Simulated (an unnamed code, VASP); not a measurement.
# C: VASP beside the unnamed code

```
C
1.0
     1.76728    0.00000    0.00000
     0.00000    1.76728    0.00000
     0.00000    0.00000    1.76728
C
1
Direct
  0.00000 0.00000 0.00000
```

Alike in both runs: task single point; functional LDA; k mesh 20 × 20 × 20; occupations fermi-dirac, width 0.1 eV; no spin polarisation.

```csv
,VASP,unnamed code
version,VASP 6.6.1,unnamed code
potentials or method,"VASP PAW LDA potentials, release 64 (C), cutoff 520 eV","plane waves (420 eV) with PAW, scalar-relativistic"
valence electrons in the cell,4,4
```

VASP gave:

```
pressure (GPa) : -9.4
```

Task: Which values does the unnamed code return?

Result: Pressure (GPa): -10.2.

LDA's correlation is that of Perdew and Zunger in VASP and of Perdew and Wang (1992) in the unnamed code.

Run times:

- unnamed code: 0.46 s of wall time on 2 threads of an Intel Xeon 6975P-C (Granite Rapids).

Each time is that of a single run on a shared host, so it is rough. A run may also have computed things that aren't shown. The unnamed code was a development build. These times show the scale of the cost.
